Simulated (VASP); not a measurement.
Runs of VASP 6.6.1 on SiC. The structure is that of space group P6_3mc (No. 186), or close to it. The cells are those of the table. 

```csv
task,level,cell,k mesh,cutoff (eV),smearing,grid for exact exchange (PRECFOCK),share of exact exchange,screening parameter,gap on the mesh (eV),pressure (GPa),relaxed volume (Å³/atom),largest force (eV/Å)
single point,revPBE,"a = 3.156, b = 3.156, c = 15.468 Å, angles 90.0, 90.0, 120.0°, 12 atoms",10 × 10 × 2,520,fermi-dirac 0.05 eV,-,-,-,2.04,(a),-,0.13
relaxation of cell and atoms,BLYP+D3(BJ),"relaxed from a = 3.095, b = 3.095, c = 15.170 Å, angles 90.0, 90.0, 120.0°, 12 atoms",10 × 10 × 2,600,fermi-dirac 0.05 eV,-,-,-,2.33,-0.1,10.26,0.01
single point,r2SCAN,"a = 3.095, b = 3.095, c = 15.170 Å, angles 90.0, 90.0, 120.0°, 12 atoms",10 × 10 × 2,520,fermi-dirac 0.05 eV,-,-,-,2.39,-3.5,-,0.15
relaxation of cell and atoms,PBEsol+D3(BJ),"relaxed from a = 3.095, b = 3.095, c = 15.170 Å, angles 90.0, 90.0, 120.0°, 12 atoms",10 × 10 × 2,600,fermi-dirac 0.05 eV,-,-,-,1.91,0.0,10.17,0.01
single point,PBEsol,"a = 3.115, b = 3.115, c = 15.270 Å, angles 90.0, 90.0, 120.0°, 12 atoms",10 × 10 × 2,520,fermi-dirac 0.05 eV,-,-,-,1.91,-6.8,-,0.14
single point,HSE06,"a = 3.095, b = 3.095, c = 15.170 Å, angles 90.0, 90.0, 120.0°, 12 atoms",6 × 6 × 2,520,gaussian 0.01 eV,Fast,0.25,0.2079 1/Å,2.91,-4.8,-,0.16
single point,revPBE,"a = 3.136, b = 3.136, c = 15.370 Å, angles 90.0, 90.0, 120.0°, 12 atoms",10 × 10 × 2,520,fermi-dirac 0.05 eV,-,-,-,2.04,-5.6,-,0.13
single point,PBEsol,"a = 3.156, b = 3.156, c = 15.468 Å, angles 90.0, 90.0, 120.0°, 12 atoms",10 × 10 × 2,520,fermi-dirac 0.05 eV,-,-,-,1.92,(b),-,0.13
```

Alike in all rows: potentials or basis VASP PAW PBE potentials, release 64 (Si, C); no spin polarisation.

Task: Estimate the missing entries.

Result: (a) -9.0; (b) -13.7.

Caveats: the PAW data sets were made with another functional, which shifts forces and pressure a little; the cell stands under tension (at least some runs).

A k mesh can miss the band edges.

Wall-clock times with 12 atoms in the input: PBEsol single point (2 runs), 96 to 99 s each on one MPI rank; revPBE single point (2 runs), 1.7 min each on one MPI rank; r2SCAN single point, 8 min on one MPI rank; PBEsol+D3(BJ) cell relaxation, 12 min on one MPI rank; BLYP+D3(BJ) cell relaxation, 13 min on one MPI rank; HSE06 single point, 16 min on 4 MPI ranks. They ran on various Intel Xeon processors. Launch command of the longest: `mpirun -np 4 vasp_std > vasp.out`. The times give a sense of scale, and aren't a controlled comparison. The hosts were shared with other jobs, which can slow a run.
